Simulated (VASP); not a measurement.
A run of VASP 6.6.1 is set up as follows.

Contents of INCAR:

```
SYSTEM = NaZr3
PREC = Accurate ; ENCUT = 520
EDIFF = 1E-6 ; ISMEAR = 0
SIGMA = 0.1 ; LREAL = .False.
LASPH = .True. ; NELM = 100
ALGO = Fast ; ISIF = 2
LWAVE = .False. ; LCHARG = .True.
GGA = PE ; LELF = .True.
LVHAR = .True. ; NBANDS = 53
```

Contents of KPOINTS:

```
regular mesh
0
Gamma
  3 3 4
  0 0 0
```

Contents of POSCAR:

```
NaZr3
1.0
    6.4269122694      0.0000000000      0.0000000000
   -3.2134561347      5.5658692932      0.0000000000
    0.0000000000      0.0000000000      5.3104722128
Na Zr
2 6
Direct
    0.3333333333      0.6666666667      0.2500000000
    0.6666666667      0.3333333333      0.7500000000
    0.8385842345      0.6771684690      0.2500000000
    0.1614157655      0.8385842345      0.7500000000
    0.3228315310      0.1614157655      0.2500000000
    0.1614157655      0.3228315310      0.7500000000
    0.8385842345      0.1614157655      0.2500000000
    0.6771684690      0.8385842345      0.7500000000
```

Potentials or basis: VASP PAW PBE potentials, release 64 (Na_pv, Zr_sv).

Launch:

```sh
$ cat potpaw_PBE.64/Na_pv/POTCAR potpaw_PBE.64/Zr_sv/POTCAR > POTCAR
$ mpirun -np 1 vasp_std > vasp.out
```

Question: Predict the pressure.

Answer: 0.2 GPa.

Question: What does it give for the band gap on the k mesh?

Answer: Zero (bands 43 and 44 overlap by 0.44 eV).

Question: What does it give for the largest force?

Answer: 0.004 eV/Å.

Forces on the atoms (eV/Å):
```
Na   0.000  0.000  0.000
Na   0.000  0.000  0.000
Zr   0.000  0.004  0.000
Zr  -0.004  0.002  0.000
Zr  -0.004 -0.002  0.000
Zr   0.000 -0.004  0.000
Zr   0.004 -0.002  0.000
Zr   0.004  0.002  0.000
```

Caveat: the k points lie up to 0.38 Å⁻¹ apart.

The PBE single point behind this (8 atoms in its input) needed 5.5 min of wall time on one MPI rank of AMD EPYC 9R45 (Zen 5). The host was shared with other jobs.
